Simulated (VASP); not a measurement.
# CsCl (Fm-3m) in VASP: notebook, part 2 of 2

VASP 6.6.1.

## 3. Single point, PBE

This run uses another cell than the first one, of 44.16 Å³/atom, 0.950 times its volume.

INCAR

```
PREC = Accurate
ENCUT = 500
EDIFF = 1E-6
ISMEAR = 0
SIGMA = 0.02
LREAL = F
LASPH = T
NELM = 120
ALGO = Normal
ISIF = 2
LWAVE = F
LCHARG = T
GGA = PE
LELF = T
LVHAR = T
NBANDS = 15
GGA_COMPAT = F
```

KPOINTS

```
Automatic mesh
0
Gamma
  6 6 6
```

POSCAR

```
CsCl
1.0
    0.0000000000      3.5346563354      3.5346563354
    3.5346563354      0.0000000000      3.5346563354
    3.5346563354      3.5346563354      0.0000000000
Cs Cl
1 1
Direct
    0.0000000000      0.0000000000      0.0000000000
    0.5000000000      0.5000000000      0.5000000000
```

Potentials or basis: VASP PAW PBE potentials, release 64 (Cs_sv, Cl).

Command:

```
> cat potpaw_PBE.64/Cs_sv/POTCAR potpaw_PBE.64/Cl/POTCAR > POTCAR
> mpirun -np 1 vasp_std > vasp.out
```

OUTCAR:

```text
PREC = Accurate
   ENCUT = 500
   EDIFF = 1E-6
   ISMEAR = 0
   LREAL = F
   LASPH = T
   NELM = 120
   ISIF = 2
   GGA = PE

 ion  position               nearest neighbor table
   1  0.000  0.000  0.000-
   2  0.500  0.500  0.500-

  LATTYP: Found a face centered cubic cell.
 ALAT       =     7.0693126708

  Lattice vectors:

 A1 = (   0.0000000000,   3.5346563354,   3.5346563354)
 A2 = (   3.5346563354,   0.0000000000,   3.5346563354)
 A3 = (   3.5346563354,   3.5346563354,   0.0000000000)

Analysis of symmetry for initial positions (statically):
=====================================================================
 Subroutine PRICEL returns:
 Original cell was already a primitive cell.

 Routine SETGRP: Setting up the symmetry group for a
 face centered cubic supercell.

 Subroutine GETGRP returns: Found 48 space group operations
 (whereof 48 operations were pure point group operations)
 out of a pool of 48 trial point group operations.

The static configuration has the point symmetry O_h .

Analysis of symmetry for dynamics (positions and initial velocities):
=====================================================================
 Subroutine PRICEL returns:
 Original cell was already a primitive cell.

 Routine SETGRP: Setting up the symmetry group for a
 face centered cubic supercell.

 Subroutine GETGRP returns: Found 48 space group operations
 (whereof 48 operations were pure point group operations)
 out of a pool of 48 trial point group operations.

The dynamic configuration has the point symmetry O_h .

 Subroutine INISYM returns: Found 48 space group operations
 (whereof 48 operations are pure point group operations),
 and found     1 'primitive' translations

----------------------------------------------------------------------------------------

                                     Primitive cell
[... 108 lines left out ...]
   LHFCALC =     F    Hartree Fock is set to
   AEXX    =    0.0000 exact exchange contribution
   IVDW    =     0    specifies the selected vdW correction
   LEPSILON=     F    determine dielectric tensor
   LRPA    =     F    only Hartree local field effects (RPA)
 non-spin polarized calculation
 Gauss-broadening in eV      SIGMA  =   0.02
  energy-cutoff  :      500.00
  volume of cell :       88.32
 maximum number of plane-waves:      2272
   NGX = 19   NGY = 19   NGZ = 19

 number of electron      16.0000001 magnetization

 Free energy of the ion-electron system (eV)
  ---------------------------------------------------
  ext. energy  EPLUGINS =         0.00000000
  ---------------------------------------------------
  free energy    TOTEN  =        -6.63715989 eV

  energy without entropy =       -6.63715989  energy(sigma->0) =       -6.63715989

 E-fermi :  -1.5427     XC(G=0):  -7.1040

 val. band max:       -1.6743186946   @ k =   0.5000   0.5000   0.0000
 cond. band min:       3.1656593503   @ k =   0.0000   0.0000   0.0000
 fundamental gap:      4.8399780449
 Fermi energy:        -1.5427359816

 k-point     1 :       0.0000    0.0000    0.0000
  band No.  band energies     occupation
      1     -20.6793      2.00000
      2     -13.5341      2.00000
      3      -7.4000      2.00000
      4      -7.4000      2.00000
      5      -7.4000      2.00000
      6      -1.6831      2.00000
      7      -1.6831      2.00000
      8      -1.6831      2.00000
      9       3.1657      0.00000
     10       5.3386      0.00000
     11       5.3386      0.00000
     12       5.3386      0.00000
     13       6.2320      0.00000
     14       6.2320      0.00000
[... 257 lines left out ...]
      2     -13.5483      2.00000
      3      -7.7179      2.00000
      4      -7.6057      2.00000
      5      -7.4587      2.00000
      6      -1.9522      2.00000
      7      -1.7077      2.00000
      8      -1.6965      2.00000
      9       4.4780      0.00000
     10       6.0232      0.00000
     11       6.1005      0.00000
     12       7.5715      0.00000
     13       7.8338      0.00000
     14       8.4294      0.00000
     15       9.3810      0.00000

------------------------ aborting loop because EDIFF is reached ----------------------------------------

  FORCE on cell =-STRESS in cart. coord.  units (eV):
  Direction    XX          YY          ZZ          XY          YZ          ZX
  --------------------------------------------------------------------------------------
  -------------------------------------------------------------------------------------
  Total        0.0225546      0.0225546      0.0225546      0.0000000     -0.0000000     -0.0000000
  in kB        0.4091415      0.4091415      0.4091415      0.0000000     -0.0000000     -0.0000000
  external PRESSURE =       0.4091415 kB  Pullay stress =       0.0000000 kB

 VOLUME and BASIS-vectors are now :
 -----------------------------------------------------------------------------
  energy-cutoff  :      500.00
  volume of cell :       88.32
      direct lattice vectors                 reciprocal lattice vectors
     0.000000000  3.534656335  3.534656335    -0.141456468  0.141456468  0.141456468
     3.534656335  0.000000000  3.534656335     0.141456468 -0.141456468  0.141456468
     3.534656335  3.534656335  0.000000000     0.141456468  0.141456468 -0.141456468

 POSITION                                       TOTAL-FORCE (eV/Angst)
 -----------------------------------------------------------------------------------
      0.00000      0.00000      0.00000         0.000000     -0.000000      0.000000
      3.53466      3.53466      3.53466        -0.000000      0.000000     -0.000000
 -----------------------------------------------------------------------------------
    total drift:                                0.000000      0.000000      0.000000

  FREE ENERGIE OF THE ION-ELECTRON SYSTEM (eV)
  ---------------------------------------------------
  free  energy   TOTEN  =        -6.6371598941 eV

  energy  without entropy=       -6.6371598941  energy(sigma->0) =       -6.63715989
```

OSZICAR:

```text
N       E                     dE             d eps       ncg     rms          rms(c)
DAV:   1     0.968795734735E+02    0.96880E+02   -0.62621E+03   480   0.856E+02
DAV:   2     0.165132640657E+01   -0.95228E+02   -0.84462E+02   720   0.154E+02
DAV:   3    -0.699955699189E+01   -0.86509E+01   -0.86085E+01   599   0.516E+01
DAV:   4    -0.709146814311E+01   -0.91911E-01   -0.91901E-01   564   0.655E+00
DAV:   5    -0.709265897189E+01   -0.11908E-02   -0.11908E-02   655   0.755E-01    0.247E+00
DAV:   6    -0.665210156248E+01    0.44056E+00   -0.60516E-01   578   0.384E+00    0.179E+00
DAV:   7    -0.661845644821E+01    0.33645E-01   -0.17461E-01   606   0.198E+00    0.116E+00
DAV:   8    -0.663418324367E+01   -0.15727E-01   -0.18926E-02   515   0.877E-01    0.204E-01
DAV:   9    -0.663623354479E+01   -0.20503E-02   -0.44572E-03   564   0.335E-01    0.134E-01
DAV:  10    -0.663711312727E+01   -0.87958E-03   -0.73024E-04   494   0.178E-01    0.278E-02
DAV:  11    -0.663714960253E+01   -0.36475E-04   -0.55126E-05   592   0.460E-02    0.999E-03
DAV:  12    -0.663715978725E+01   -0.10185E-04   -0.16724E-05   494   0.269E-02    0.320E-03
DAV:  13    -0.663715989415E+01   -0.10690E-06   -0.18854E-07   513   0.305E-03
   1 F= -.66371599E+01 E0= -.66371599E+01  d E =-.499240E-22
```

stdout:

```text
POSCAR found type information on POSCAR CsCl
 POSCAR found :  2 types and       2 ions
 scaLAPACK will be used
 LDA part: xc-table for (Slater+PW92), standard interpolation
 POSCAR, INCAR and KPOINTS ok, starting setup
 FFT: planning ... GRIDC
 FFT: planning ... GRID_SOFT
 FFT: planning ... GRID
 WAVECAR not read
 entering main loop
```

It took 18 s on 1 thread of Intel Xeon Platinum 8488C (Sapphire Rapids), shared host; peak memory 0.2 GiB.

Results:

```
Free energy            : -6.6372 eV
Pressure               : 0.0 GPa
Band gap on the k mesh : 4.84 eV, indirect (least direct gap 4.85 eV)
```

Caveat: spin-orbit coupling is left out, which moves the levels of the heavy elements. Expect the measured gap to be larger: semilocal functionals such as PBE lack the derivative discontinuity.
